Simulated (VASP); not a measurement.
# TiPt3 in VASP: single point with PBE

Aim: the single point of TiPt3 with PBE.

Program: VASP 6.6.1. These are calculated values, not measurements. Logs are shortened: lines on timing, memory, paths and dates and some standing lists are left out, and cuts for length are marked.

### Step 1. The cell of the first run

The cell holds a slab with vacuum, 12 atoms: a = 5.515 Å, b = 5.515 Å, c = 18.503 Å, α = 90.00°, β = 90.00°, γ = 120.00°.

### Step 2. Single point, PBE

Contents of INCAR:

```
SYSTEM = TiPt3
PREC = Accurate
ENCUT = 400
EDIFF = 1E-6
ISMEAR = 1
SIGMA = 0.1
LREAL = .FALSE.
LASPH = .TRUE.
NELM = 120
ALGO = Normal
ISIF = 2
LWAVE = .FALSE.
LCHARG = .TRUE.
LDIPOL = .TRUE.
IDIPOL = 3
DIPOL = 0.5 0.5 0.500
GGA = PE
LELF = .TRUE.
LVHAR = .TRUE.
LVACPOTAV = .TRUE.
NBANDS = 75
GGA_COMPAT = .FALSE.
NELMDL = -8
```

Contents of KPOINTS:

```
Automatic mesh
0
G
  9 9 1
  0 0 0
```

Contents of POSCAR:

```
TiPt3
1.0
    5.5154328975     -0.0000000289      0.0000000000
   -2.7577164238      4.7765050166      0.0000000000
    0.0000000000      0.0000000000     18.5033000000
Pt Ti
9 3
Direct
    0.5040299808      0.4959700192      0.3768207325
    0.5040299808      0.0080599616      0.3768207325
    0.9919400384      0.4959700192      0.3768207325
    0.1666667160      0.8333332840      0.5000008194
    0.1666667160      0.3333334319      0.5000008194
    0.6666665681      0.8333332840      0.5000008194
    0.8293034046      0.1706965954      0.6231810759
    0.8293034046      0.6586068093      0.6231810759
    0.3413931907      0.1706965954      0.6231810759
    0.0000000000      0.0000000000      0.3800486491
    0.6666666667      0.3333333333      0.5000013469
    0.3333333333      0.6666666667      0.6199529297
```

Potentials or basis: VASP PAW PBE potentials, release 64 (Pt, Ti_sv).

Launch:

```bash
$ cat potpaw_PBE.64/Pt/POTCAR potpaw_PBE.64/Ti_sv/POTCAR > POTCAR
$ mpirun -np 1 vasp_std > vasp.out
```

OUTCAR:

```text
SYSTEM = TiPt3
   PREC = Accurate
   ENCUT = 400
   EDIFF = 1E-6
   ISMEAR = 1
   LREAL = .FALSE.
   LASPH = .TRUE.
   NELM = 120
   ISIF = 2
   GGA = PE
   NELMDL = -8

 ion  position               nearest neighbor table
   1  0.504  0.496  0.377-   3 2.69   2 2.69  11 2.76  10 2.76  10 2.76   5 2.79   6 2.79   3 2.82
                             2 2.82
   2  0.504  0.008  0.377-   3 2.69   1 2.69  11 2.76  10 2.76  10 2.76   4 2.79   6 2.79   3 2.82
                             1 2.82
   3  0.992  0.496  0.377-   1 2.69   2 2.69  11 2.76  10 2.76  10 2.76   4 2.79   5 2.79   1 2.82
                             2 2.82
   4  0.167  0.833  0.500-  12 2.73  10 2.73   6 2.76   5 2.76  11 2.76  11 2.76   6 2.76   5 2.76
                             2 2.79   3 2.79   8 2.79   9 2.79
   5  0.167  0.333  0.500-  12 2.73  10 2.73   6 2.76   4 2.76  11 2.76  11 2.76   6 2.76   4 2.76
                             1 2.79   3 2.79   9 2.79   7 2.79
   6  0.667  0.833  0.500-  12 2.73  10 2.73   4 2.76   5 2.76  11 2.76  11 2.76   4 2.76   5 2.76
                             1 2.79   2 2.79   8 2.79   7 2.79
   7  0.829  0.171  0.623-   9 2.69   8 2.69  11 2.76  12 2.76  12 2.76   5 2.79   6 2.79   9 2.82
                             8 2.82
   8  0.829  0.659  0.623-   9 2.69   7 2.69  11 2.76  12 2.76  12 2.76   6 2.79   4 2.79   9 2.82
                             7 2.82
   9  0.341  0.171  0.623-   7 2.69   8 2.69  11 2.76  12 2.76  12 2.76   5 2.79   4 2.79   7 2.82
                             8 2.82
  10  0.000  0.000  0.380-   6 2.73   5 2.73   4 2.73   2 2.76   1 2.76   2 2.76   1 2.76   3 2.76
                             3 2.76
  11  0.667  0.333  0.500-   5 2.76   5 2.76   4 2.76   4 2.76   6 2.76   6 2.76   7 2.76   9 2.76
                             8 2.76   3 2.76   2 2.76   1 2.76
  12  0.333  0.667  0.620-   4 2.73   6 2.73   5 2.73   8 2.76   7 2.76   8 2.76   7 2.76   9 2.76
                             9 2.76

  LATTYP: Found a hexagonal cell.
 ALAT       =     5.5154328975
 C/A-ratio  =     3.3548227934

  Lattice vectors:

 A1 = (   5.5154328975,  -0.0000000289,   0.0000000000)
 A2 = (  -2.7577164238,   4.7765050166,   0.0000000000)
 A3 = (   0.0000000000,   0.0000000000,  18.5033000000)

Analysis of symmetry for initial positions (statically):
=====================================================================
 Subroutine PRICEL returns:
 Original cell was already a primitive cell.

 Routine SETGRP: Setting up the symmetry group for a
 hexagonal supercell.

 Subroutine GETGRP returns: Found 12 space group operations
 (whereof  6 operations were pure point group operations)
 out of a pool of 24 trial point group operations.

The static configuration has the point symmetry C_3v.
 The point group associated with its full space group is D_3d.

Analysis of symmetry for dynamics (positions and initial velocities):
=====================================================================
 Subroutine PRICEL returns:
 Original cell was already a primitive cell.

 Routine SETGRP: Setting up the symmetry group for a
 hexagonal supercell.

 Subroutine GETGRP returns: Found 12 space group operations
 (whereof  6 operations were pure point group operations)
 out of a pool of 24 trial point group operations.

The dynamic configuration has the point symmetry C_3v.
 The point group associated with its full space group is D_3d.

 Subroutine INISYM returns: Found 12 space group operations
 (whereof  6 operations are pure point group operations),
 and found     1 'primitive' translations

----------------------------------------------------------------------------------------

                                     Primitive cell

  volume of cell :     487.4601

  direct lattice vectors                    reciprocal lattice vectors
     5.515432898 -0.000000029  0.000000000     0.181309431  0.104679048  0.000000000
    -2.757716424  4.776505017  0.000000000     0.000000001  0.209358098  0.000000000
     0.000000000  0.000000000 18.503300000     0.000000000  0.000000000  0.054044414

  length of vectors
     5.515432898  5.515432898 18.503300000     0.209358098  0.209358098  0.054044414

  position of ions in fractional coordinates (direct lattice)
     0.504029981  0.495970019  0.376820733
     0.504029981  0.008059962  0.376820733
     0.991940038  0.495970019  0.376820733
     0.166666716  0.833333284  0.500000819
     0.166666716  0.333333432  0.500000819
     0.666666568  0.833333284  0.500000819
     0.829303405  0.170696595  0.623181076
     0.829303405  0.658606809  0.623181076
     0.341393191  0.170696595  0.623181076
     0.000000000  0.000000000  0.380048649
     0.666666667  0.333333333  0.500001347
     0.333333333  0.666666667  0.619952930

  ion indices of the primitive-cell ions
   primitive index   ion index
                 1           1
                 2           2
                 3           3
                 4           4
                 5           5
                 6           6
                 7           7
                 8           8
                 9           9
                10          10
                11          11
                12          12

----------------------------------------------------------------------------------------

 KPOINTS: Automatic mesh

Automatic generation of k-mesh.
 Grid dimensions read from file:
 generate k-points for:    9    9    1

 Generating k-lattice:

  Cartesian coordinates                     Fractional coordinates (reciprocal lattice)
     0.020145492  0.011631005  0.000000000     0.111111111  0.000000000  0.000000000
     0.000000000  0.023262011  0.000000000    -0.000000000  0.111111111  0.000000000
     0.000000000  0.000000000  0.054044414     0.000000000  0.000000000  1.000000000

  Length of vectors
     0.023262011  0.023262011  0.054044414

  Shift w.r.t. Gamma in fractional coordinates (k-lattice)
     0.000000000  0.000000000  0.000000000

 Subroutine IBZKPT returns following result:
 ===========================================

 Found     12 irreducible k-points:

 Following reciprocal coordinates:
            Coordinates               Weight
  0.000000  0.000000  0.000000      1.000000
  0.111111  0.000000  0.000000      6.000000
  0.222222  0.000000  0.000000      6.000000
  0.333333  0.000000  0.000000      6.000000
  0.444444  0.000000  0.000000      6.000000
  0.111111  0.111111  0.000000      6.000000
  0.222222  0.111111  0.000000     12.000000
  0.333333  0.111111  0.000000     12.000000
  0.444444  0.111111  0.000000      6.000000
  0.222222  0.222222  0.000000      6.000000
  0.333333  0.222222  0.000000     12.000000
  0.333333  0.333333  0.000000      2.000000
   k-points           NKPTS =     12   k-points in BZ     NKDIM =     12   number of bands    NBANDS=     75
   number of dos      NEDOS =    301   number of ions     NIONS =     12
   total plane-waves  NPLWV = 163296
   dimension x,y,z NGX =    36 NGY =   36 NGZ =  126
   dimension x,y,z NGXF=    72 NGYF=   72 NGZF=  252
   ions per type =               9   3
   NGX,Y,Z   is equivalent  to a cutoff of  10.85, 10.85, 11.32 a.u.
   NGXF,Y,Z  is equivalent  to a cutoff of  21.70, 21.70, 22.64 a.u.
 SYSTEM =  TiPt3
   PREC   = accura    normal or accurate (medium, high low for compatibility)
   ISTART =      0    job   : 0-new  1-cont  2-samecut
   ICHARG =      2    charge: 1-file 2-atom 10-const
   ISPIN  =      1    spin polarized calculation?
   LNONCOLLINEAR =      F non collinear calculations
   LSORBIT =      F    spin-orbit coupling
   LASPH  =      T    aspherical Exc in radial PAW
   ENCUT  =  400.0 eV  29.40 Ry    5.42 a.u.   8.99  8.99 30.17*2*pi/ulx,y,z
   NELM   =    120;   NELMIN=  2; NELMDL= -8     # of ELM steps
   EDIFF  = 0.1E-05   stopping-criterion for ELM
   LREAL  =      F    real-space projection
   EDIFFG = 0.1E-04   stopping-criterion for IOM
   NSW    =      0    number of steps for IOM
   IBRION =     -1    ionic relax: 0-MD 1-quasi-New 2-CG
   NFREE  =      0    steps in history (QN), initial steepest desc. (CG)
   ISIF   =      2    stress and relaxation
   ISYM   =      2    0-nonsym 1-usesym 2-fastsym
   POTIM  = 0.5000    time-step for ionic-motion
   TEBEG  =    0.0;   TEEND  =   0.0 temperature during run
   PSTRESS=    0.0 pullay stress
   NELECT =     126.0000    total number of electrons
   NUPDOWN=      -1.0000    fix difference up-down
   EMIN   =  10.00;   EMAX   =-10.00  energy-range for DOS
   EFERMI =   0.00;   METHOD = LEGACY
   ISMEAR =     1;   SIGMA  =   0.10  broadening in eV -4-tet -1-fermi 0-gaus
   EFERMI_NEDOS =   21; number of points for ismear=-14 and -15
   IALGO  =     38    algorithm
   IMIX   =      4    mixing-type and parameters
     AMIX     =   0.40;   BMIX     =  1.00
     AMIX_MAG =   1.60;   BMIX_MAG =  1.00
  volume/ion in A,a.u.               =      40.62       274.13
  Fermi-wavevector in a.u.,A,eV,Ry     =   1.042842  1.970686 14.796611  1.087520
  Thomas-Fermi vector in A             =   2.177525
   LORBIT       =      0    0 simple, 1 ext, 2 COOP (PROOUT), +10 PAW based schemes
   GGA     = PE    functional components
   LHFCALC =     F    Hartree Fock is set to
   AEXX    =    0.0000 exact exchange contribution
   IVDW    =     0    specifies the selected vdW correction
   LEPSILON=     F    determine dielectric tensor
   LRPA    =     F    only Hartree local field effects (RPA)
 non-spin polarized calculation
 Methfessel and Paxton  Order N= 1 SIGMA  =   0.10
  energy-cutoff  :      400.00
  volume of cell :      487.46
 maximum number of plane-waves:      8907
 NGX is ok and might be reduce to    36
   NGX = 17   NGY = 17   NGZ = 61

 number of electron     125.9999996 magnetization

 dipolmoment           0.000000      0.000000     -0.000185 electrons x Angstroem

 Free energy of the ion-electron system (eV)
  ---------------------------------------------------
  ext. energy  EPLUGINS =         0.00000000
  ---------------------------------------------------
  free energy    TOTEN  =       -82.87320955 eV

  energy without entropy =      -82.87022447  energy(sigma->0) =      -82.87221453

 E-fermi :   0.8528     XC(G=0):  -5.8731

 val. band max:        0.8391576816   @ k =   0.1111   0.1111   0.0000
 cond. band min:       0.8699608695   @ k =   0.3333   0.3333   0.0000
 fundamental gap:      0.0308031879
 Fermi energy:         0.8528263041

 k-point     1 :       0.0000    0.0000    0.0000
  band No.  band energies     occupation
      1     -56.9731      2.00000
      2     -56.8758      2.00000
      3     -56.8748      2.00000
      4     -33.2534      2.00000
      5     -33.2510      2.00000
      6     -33.2510      2.00000
[... 67 lines left out ...]
     74       2.5456     -0.00000
     75       2.7207     -0.00000

 k-point     2 :       0.1111    0.0000    0.0000
  band No.  band energies     occupation
      1     -56.9729      2.00000
      2     -56.8757      2.00000
      3     -56.8747      2.00000
      4     -33.2548      2.00000
      5     -33.2513      2.00000
      6     -33.2504      2.00000
[... 67 lines left out ...]
     74       2.5203     -0.00000
     75       2.5726     -0.00000

 k-point     3 :       0.2222    0.0000    0.0000
  band No.  band energies     occupation
      1     -56.9728      2.00000
      2     -56.8755      2.00000
      3     -56.8746      2.00000
      4     -33.2577      2.00000
      5     -33.2522      2.00000
      6     -33.2498      2.00000
[... 691 lines left out ...]
     74       2.2170     -0.00000
     75       2.2189     -0.00000

 k-point    12 :       0.3333    0.3333    0.0000
  band No.  band energies     occupation
      1     -56.9726      2.00000
      2     -56.8753      2.00000
      3     -56.8744      2.00000
      4     -33.2599      2.00000
      5     -33.2598      2.00000
      6     -33.2482      2.00000
[... 67 lines left out ...]
     74       2.0545     -0.00000
     75       2.0633     -0.00000

------------------------ aborting loop because EDIFF is reached ----------------------------------------

  FORCE on cell =-STRESS in cart. coord.  units (eV):
  Direction    XX          YY          ZZ          XY          YZ          ZX
  --------------------------------------------------------------------------------------
  -------------------------------------------------------------------------------------
  Total       -5.6927603     -5.6927603     -0.4561107      0.0000000      0.0000000     -0.0000000
  in kB      -18.7108901    -18.7108901     -1.4991388      0.0000000      0.0000000     -0.0000000
  external PRESSURE =     -12.9736397 kB  Pullay stress =       0.0000000 kB

 VOLUME and BASIS-vectors are now :
 -----------------------------------------------------------------------------
  energy-cutoff  :      400.00
  volume of cell :      487.46
      direct lattice vectors                 reciprocal lattice vectors
     5.515432898 -0.000000029  0.000000000     0.181309431  0.104679048  0.000000000
    -2.757716424  4.776505017  0.000000000     0.000000001  0.209358098  0.000000000
     0.000000000  0.000000000 18.503300000     0.000000000  0.000000000  0.054044414

 POSITION                                       TOTAL-FORCE (eV/Angst)
 -----------------------------------------------------------------------------------
      1.41220      2.36900      6.97243         0.004222     -0.002437      0.007713
      2.75772      0.03850      6.97243         0.000000      0.004875      0.007713
      4.10323      2.36900      6.97243        -0.004222     -0.002437      0.007713
     -1.37886      3.98042      9.25167         0.000000     -0.000000      0.000000
      0.00000      1.59217      9.25167         0.000000     -0.000000      0.000000
      1.37886      3.98042      9.25167         0.000000     -0.000000      0.000000
      4.10323      0.81533     11.53091        -0.004222      0.002437     -0.007713
      2.75772      3.14584     11.53091        -0.000000     -0.004875     -0.007713
      1.41220      0.81533     11.53091         0.004222      0.002437     -0.007713
      0.00000      0.00000      7.03215         0.000000     -0.000000     -0.004078
      2.75772      1.59217      9.25167        -0.000000     -0.000000     -0.000000
      0.00000      3.18434     11.47118         0.000000     -0.000000      0.004078
 -----------------------------------------------------------------------------------
    total drift:                                0.000000     -0.000000     -0.044645

  FREE ENERGIE OF THE ION-ELECTRON SYSTEM (eV)
  ---------------------------------------------------
  free  energy   TOTEN  =       -82.8732095549 eV

  energy  without entropy=      -82.8702244721  energy(sigma->0) =      -82.87221453

 vacuum level on the upper side and lower side of the slab         6.060         6.061
```

Run time: 15 min. Hardware: 1 thread of Oxide Virtual Turin-like, shared host; peak memory 0.47 GiB.

What came out:

```
Free energy            : -82.8732 eV
Largest force          : 0.009 eV/Å
Band gap on the k mesh : zero (bands 63 and 64 overlap by 0.76 eV)
```

Forces on the atoms (eV/Å):
```
Pt   0.004 -0.002  0.008
Pt   0.000  0.005  0.008
Pt  -0.004 -0.002  0.008
Pt   0.000  0.000  0.000
Pt   0.000  0.000  0.000
Pt   0.000  0.000  0.000
Pt  -0.004  0.002 -0.008
Pt   0.000 -0.005 -0.008
Pt   0.004  0.002 -0.008
Ti   0.000  0.000 -0.004
Ti   0.000  0.000  0.000
Ti   0.000  0.000  0.004
```

Caveat: spin-orbit coupling is left out, which moves the levels of the heavy elements.

The gap in the log of VASP goes by the Fermi energy; the results here count the filled bands.